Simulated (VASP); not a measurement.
Here is a VASP 6.6.1 calculation.

INCAR

```
ALGO = Normal
EDIFF = 1E-7
EDIFFG = -0.01
ENCUT = 500
GGA = PS
GGA_COMPAT = False
IBRION = 2
ISIF = 3
ISMEAR = 0
LASPH = True
LCHARG = False
LREAL = False
LWAVE = False
NELM = 120
NELMIN = 4
NSW = 80
PREC = Accurate
SIGMA = 0.01
```

Contents of KPOINTS:

```
k-points
0
Gamma
  10 10 8
```

POSCAR

```
As
1.0
    1.8946056482     -5.4380063624      0.0000000000
    1.8946056482      5.4380063624      0.0000000000
    0.0000000000      0.0000000000      4.1819198143
As
4
Direct
    0.1120373319      0.8879626681      0.9471446724
    0.6120373319      0.3879626681      0.5528553276
    0.8879626681      0.1120373319      0.0528553276
    0.3879626681      0.6120373319      0.4471446724
```

Potentials or basis: VASP PAW PBE potentials, release 64 (As).

Run with:

```console
$ cat potpaw_PBE.64/As/POTCAR > POTCAR
$ mpirun -np 1 vasp_std > vasp.out
```

Task: Predict the space group after relaxing (to 0.1 Å).

Result: Cmce (No. 64).

Task: What does it give for the relaxed volume?

Result: 21.71 Å³/atom.

Task: Estimate the band gap on the k mesh.

Result: Zero (bands 10 and 11 overlap by 0.39 eV).

Task: Predict the relaxed cell.

Result: a = 5.756 Å, b = 5.756 Å, c = 4.261 Å, α = 90.00°, β = 90.00°, γ = 142.05°.

Stress tensor (GPa, compression positive):
```
-0.06  0.00  0.00
 0.00  0.02  0.00
 0.00  0.00  0.04
```

Caveat: the PAW data sets were made with another functional, which shifts forces and pressure a little. Zero-point motion and thermal expansion aren't in these numbers.

Time and hardware: the PBEsol cell relaxation behind this (4 atoms in its input) took 24 min of wall time on one MPI rank of virtual AMD Turin. The host was shared, so the time is rough.
